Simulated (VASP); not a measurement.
# FeSi (F-43m) in VASP: further runs, part 2 of 2

VASP 6.6.1. Earlier steps stand in the parts before.

## 3. Single point, PBE, collinear spin, antiferromagnetic start

Input file INCAR:

```
SYSTEM = FeSi
  PREC = Accurate
  ENCUT = 520
  EDIFF = 1E-6
  ISMEAR = 0
  SIGMA = 0.1
  LREAL = .FALSE.
  LASPH = .TRUE.
  NELM = 150
  ALGO = Normal
  ISIF = 2
  LWAVE = .FALSE.
  LCHARG = .TRUE.
  ISPIN = 2
  MAGMOM = 3 -3 0 0
  LORBIT = 11
  LMAXMIX = 4
  GGA = PE
  LELF = .TRUE.
  LVHAR = .TRUE.
  NBANDS = 24
```

Input file KPOINTS:

```
Automatic mesh
0
G
  14 14 7
  0 0 0
```

Input file POSCAR:

```
FeSi
1.0
    0.0000000000      2.5876982554      2.5876982554
    2.5876982554      0.0000000000      2.5876982554
    5.1753965107      5.1753965107      0.0000000000
Fe Si
2 2
Direct
    1.0000000000      0.0000000000      0.0000000000
    1.0000000000      0.0000000000      0.5000000000
    0.2500000000      0.2500000000      0.1250000000
    0.2500000000      0.2500000000      0.6250000000
```

Potentials or basis: VASP PAW PBE potentials, release 64 (Fe, Si).

Run with:

```sh
cat potpaw_PBE.64/Fe/POTCAR potpaw_PBE.64/Si/POTCAR > POTCAR
mpirun -np 1 vasp_std > vasp.out
```

OUTCAR:

```text
SYSTEM = FeSi
   PREC = Accurate
   ENCUT = 520
   EDIFF = 1E-6
   ISMEAR = 0
   LREAL = .FALSE.
   LASPH = .TRUE.
   NELM = 150
   ISIF = 2
   ISPIN = 2
   LORBIT = 11
   GGA = PE

 ion  position               nearest neighbor table
   1  0.000  0.000  0.000-   4 2.24   3 2.24   3 2.24   3 2.24
   2  0.000  0.000  0.500-   3 2.24   4 2.24   4 2.24   4 2.24
   3  0.250  0.250  0.125-   2 2.24   1 2.24   1 2.24   1 2.24
   4  0.250  0.250  0.625-   1 2.24   2 2.24   2 2.24   2 2.24

  LATTYP: Found a trigonal (rhomboedric) cell.
 ALAT       =     6.3385403339
 COS(alpha) =     0.8333333333

  Lattice vectors:

 A1 = (   5.1753965107,   2.5876982553,  -2.5876982554)
 A2 = (   2.5876982553,   2.5876982553,  -5.1753965108)
 A3 = (   2.5876982553,   5.1753965107,  -2.5876982554)

Analysis of symmetry for initial positions (statically):
=====================================================================
 Subroutine PRICEL returns following result:

  LATTYP: Found a face centered cubic cell.
 ALAT       =     5.1753965108
[... 12 lines left out ...]
 Subroutine GETGRP returns: Found  6 space group operations
 (whereof  6 operations were pure point group operations)
 out of a pool of 12 trial point group operations.

The static configuration has the point symmetry C_3v.

Analysis of symmetry for dynamics (positions and initial velocities):
=====================================================================
 Subroutine PRICEL returns following result:

  LATTYP: Found a face centered cubic cell.
 ALAT       =     5.1753965108
[... 12 lines left out ...]
 Subroutine GETGRP returns: Found  6 space group operations
 (whereof  6 operations were pure point group operations)
 out of a pool of 12 trial point group operations.

The dynamic configuration has the point symmetry C_3v.

Analysis of structural, dynamic, and magnetic symmetry:
=====================================================================
 Subroutine PRICEL returns following result:

  LATTYP: Found a face centered cubic cell.
 ALAT       =     5.1753965108
[... 12 lines left out ...]
 Subroutine GETGRP returns: Found  6 space group operations
 (whereof  6 operations were pure point group operations)
 out of a pool of 12 trial point group operations.

The overall configuration has the point symmetry C_3v.

 Subroutine INISYM returns: Found  6 space group operations
 (whereof  6 operations are pure point group operations),
 and found     2 'primitive' translations

----------------------------------------------------------------------------------------

                                     Primitive cell

  volume of cell :      34.6554

  direct lattice vectors                    reciprocal lattice vectors
     0.000000000  2.587698255  2.587698255    -0.193221910  0.193221910  0.193221910
     2.587698255  0.000000000  2.587698255     0.193221910 -0.193221910  0.193221910
     2.587698255  2.587698255  0.000000000     0.193221910  0.193221910 -0.193221910

  length of vectors
     3.659557968  3.659557968  3.659557968     0.334670166  0.334670166  0.334670166

  position of ions in fractional coordinates (direct lattice)
     0.000000000  0.000000000  0.000000000
     0.250000000  0.250000000  0.250000000

  ion indices of the primitive-cell ions
   primitive index   ion index
                 1           1
                 2           3

----------------------------------------------------------------------------------------

 KPOINTS: Automatic mesh

Automatic generation of k-mesh.
 Grid dimensions read from file:
[... 90 lines left out ...]
   ISIF   =      2    stress and relaxation
   ISYM   =      2    0-nonsym 1-usesym 2-fastsym
   POTIM  = 0.5000    time-step for ionic-motion
   TEBEG  =    0.0;   TEEND  =   0.0 temperature during run
   PSTRESS=    0.0 pullay stress
   NELECT =      24.0000    total number of electrons
   NUPDOWN=      -1.0000    fix difference up-down
   EMIN   =  10.00;   EMAX   =-10.00  energy-range for DOS
   EFERMI =   0.00;   METHOD = LEGACY
   ISMEAR =     0;   SIGMA  =   0.10  broadening in eV -4-tet -1-fermi 0-gaus
   EFERMI_NEDOS =   21; number of points for ismear=-14 and -15
   IALGO  =     38    algorithm
   IMIX   =      4    mixing-type and parameters
     AMIX     =   0.40;   BMIX     =  1.00
     AMIX_MAG =   1.60;   BMIX_MAG =  1.00
  volume/ion in A,a.u.               =      17.33       116.93
  Fermi-wavevector in a.u.,A,eV,Ry     =   1.149595  2.172420 17.981040  1.321569
  Thomas-Fermi vector in A             =   2.286264
   LORBIT       =     11    0 simple, 1 ext, 2 COOP (PROOUT), +10 PAW based schemes
   GGA     = PE    functional components
   LHFCALC =     F    Hartree Fock is set to
   AEXX    =    0.0000 exact exchange contribution
   IVDW    =     0    specifies the selected vdW correction
   LEPSILON=     F    determine dielectric tensor
   LRPA    =     F    only Hartree local field effects (RPA)
 spin polarized calculation
 Gauss-broadening in eV      SIGMA  =   0.10
  energy-cutoff  :      520.00
  volume of cell :       69.31
 maximum number of plane-waves:      1884
   NGX = 13   NGY = 13   NGZ = 27

 number of electron      23.9999998 magnetization      -0.0000000

 number of electron      23.9999998 magnetization       0.0000000

 Free energy of the ion-electron system (eV)
  ---------------------------------------------------
  ext. energy  EPLUGINS =         0.00000000
  ---------------------------------------------------
  free energy    TOTEN  =       -24.43134729 eV

  energy without entropy =      -24.39657433  energy(sigma->0) =      -24.41396081

 E-fermi :   4.3361     XC(G=0): -10.3416

 val. band max:        4.3328821803   @ k =  -0.1429   0.4286   0.2857
 cond. band min:       4.3394859739   @ k =   0.4286   0.0000   0.0000
 fundamental gap:      0.0066037936
 Fermi energy:         4.3360794218

 spin component 1

 k-point     1 :       0.0000    0.0000    0.0000
  band No.  band energies     occupation
      1      -5.2449      1.00000
      2      -2.9097      1.00000
      3       0.4738      1.00000
      4       1.9806      1.00000
      5       1.9806      1.00000
      6       2.1899      1.00000
[... 637 lines left out ...]
     23      14.3606      0.00000
     24      14.4072      0.00000

 [... further k-points ...]

 spin component 2

 k-point     1 :       0.0000    0.0000    0.0000
  band No.  band energies     occupation
      1      -5.2449      1.00000
      2      -2.9097      1.00000
      3       0.4738      1.00000
      4       1.9806      1.00000
      5       1.9806      1.00000
      6       2.1899      1.00000
[... 637 lines left out ...]
     23      14.3606      0.00000
     24      14.4072      0.00000

 [... further k-points ...]

------------------------ aborting loop because EDIFF is reached ----------------------------------------

  FORCE on cell =-STRESS in cart. coord.  units (eV):
  Direction    XX          YY          ZZ          XY          YZ          ZX
  --------------------------------------------------------------------------------------
  -------------------------------------------------------------------------------------
  Total        0.0476642      0.0476642      0.0476642      0.1024485     -0.1024485     -0.1024485
  in kB        1.1017973      1.1017973      1.1017973      2.3681832     -2.3681832     -2.3681832
  external PRESSURE =       1.1017973 kB  Pullay stress =       0.0000000 kB

 VOLUME and BASIS-vectors are now :
 -----------------------------------------------------------------------------
  energy-cutoff  :      520.00
  volume of cell :       69.31
      direct lattice vectors                 reciprocal lattice vectors
     0.000000000  2.587698255  2.587698255    -0.193221910  0.193221910  0.193221910
     2.587698255  0.000000000  2.587698255     0.193221910 -0.193221910  0.193221910
     5.175396511  5.175396511  0.000000000     0.096610955  0.096610955 -0.096610955

 POSITION                                       TOTAL-FORCE (eV/Angst)
 -----------------------------------------------------------------------------------
      0.00000      0.00000      0.00000        -0.086757     -0.086757      0.086757
      2.58770      2.58770      0.00000        -0.086757     -0.086757      0.086757
      1.29385      1.29385      1.29385         0.086757      0.086757     -0.086757
      3.88155      3.88155      1.29385         0.086757      0.086757     -0.086757
 -----------------------------------------------------------------------------------
    total drift:                               -0.000003     -0.000003      0.000007

  FREE ENERGIE OF THE ION-ELECTRON SYSTEM (eV)
  ---------------------------------------------------
  free  energy   TOTEN  =       -24.4313472926 eV

  energy  without entropy=      -24.3965743298  energy(sigma->0) =      -24.41396081

 total charge

# of ion       s       p       d       tot
------------------------------------------
    1        0.491   0.384   6.480   7.356
    2        0.491   0.384   6.480   7.356
    3        0.825   0.882   0.000   1.707
    4        0.825   0.882   0.000   1.707
--------------------------------------------------
tot          2.633   2.533  12.960  18.127

 magnetization (x)

# of ion       s       p       d       tot
------------------------------------------
    1        0.016  -0.001   1.238   1.253
    2       -0.016   0.001  -1.238  -1.253
    3       -0.005  -0.042   0.000  -0.047
    4        0.005   0.042   0.000   0.047
--------------------------------------------------
tot          0.000   0.000   0.000   0.000
```

OSZICAR:

```text
N       E                     dE             d eps       ncg     rms          rms(c)
DAV:   1     0.127256482450E+03    0.12726E+03   -0.98869E+03 13872   0.991E+02
DAV:   2    -0.199772370434E+02   -0.14723E+03   -0.13650E+03 13904   0.219E+02
DAV:   3    -0.277926765422E+02   -0.78154E+01   -0.75811E+01 17824   0.610E+01
DAV:   4    -0.280021427018E+02   -0.20947E+00   -0.20912E+00 16296   0.921E+00
DAV:   5    -0.280102004656E+02   -0.80578E-02   -0.80551E-02 18424   0.193E+00    0.201E+01
DAV:   6    -0.391307557336E+02   -0.11121E+02   -0.65137E+01 16112   0.127E+02    0.449E+01
DAV:   7    -0.241892719366E+02    0.14941E+02   -0.65783E+01 16192   0.896E+01    0.501E+00
DAV:   8    -0.244376055469E+02   -0.24833E+00   -0.22127E+00 20144   0.960E+00    0.310E+00
DAV:   9    -0.244324510325E+02    0.51545E-02   -0.20849E-01 19520   0.446E+00    0.155E+00
DAV:  10    -0.244317878677E+02    0.66316E-03   -0.20407E-02 20808   0.119E+00    0.806E-01
DAV:  11    -0.244313200967E+02    0.46777E-03   -0.56630E-03 21496   0.812E-01    0.267E-01
DAV:  12    -0.244314066174E+02   -0.86521E-04   -0.19094E-03 18328   0.442E-01    0.186E-01
DAV:  13    -0.244313711450E+02    0.35472E-04   -0.11902E-04 18896   0.869E-02    0.677E-02
DAV:  14    -0.244313428177E+02    0.28327E-04   -0.11444E-04 21472   0.128E-01    0.166E-02
DAV:  15    -0.244313466155E+02   -0.37978E-05   -0.14309E-05 18512   0.222E-02    0.111E-02
DAV:  16    -0.244313472926E+02   -0.67711E-06   -0.24227E-06 12120   0.113E-02
   1 F= -.24431347E+02 E0= -.24413961E+02  d E =-.347730E-01  mag=     0.0000
```

It took 7.9 min on 1 thread of Intel Xeon (Emerald Rapids), shared host; peak memory 0.47 GiB.

Results:

* Free energy: -24.4313 eV
* Pressure: 0.1 GPa
* Band gap on the k mesh: zero (filled and empty bands overlap)
* Net moment: 0.00 μB per cell
* Site moments: Fe +1.25, -1.25; Si -0.05, +0.05 μB
* Valence electrons inside the program's atomic spheres: Fe 7.36; Si 1.71

Levels at points of the mesh, in eV from the Fermi level:
Spin up:
| k point | band 8 | band 9 | band 10 | band 11 | band 12 | band 13 | band 14 | band 15 | band 16 | band 17 |
| --- | --- | --- | --- | --- | --- | --- | --- | --- | --- | --- |
| (0.00, 0.00, 0.00) | -1.81 | -1.05 | -1.05 | -0.13 | -0.01 | -0.01 | 4.05 | 4.05 | 6.42 | 6.42 |
| (0.50, 0.00, 0.00) | -1.28 | -1.17 | -0.80 | -0.64 | -0.13 | 0.22 | 0.35 | 1.20 | 1.23 | 4.06 |
Spin down:
| k point | band 10 | band 11 | band 12 | band 13 | band 14 | band 15 |
| --- | --- | --- | --- | --- | --- | --- |
| (0.00, 0.00, 0.00) | -1.05 | -0.13 | -0.01 | -0.01 | 4.05 | 4.05 |
| (0.50, 0.00, 0.00) | -0.80 | -0.64 | -0.13 | 0.22 | 0.35 | 1.20 |

Caveat: the antiferromagnetic order is the one typed at the start, and another may lie lower.
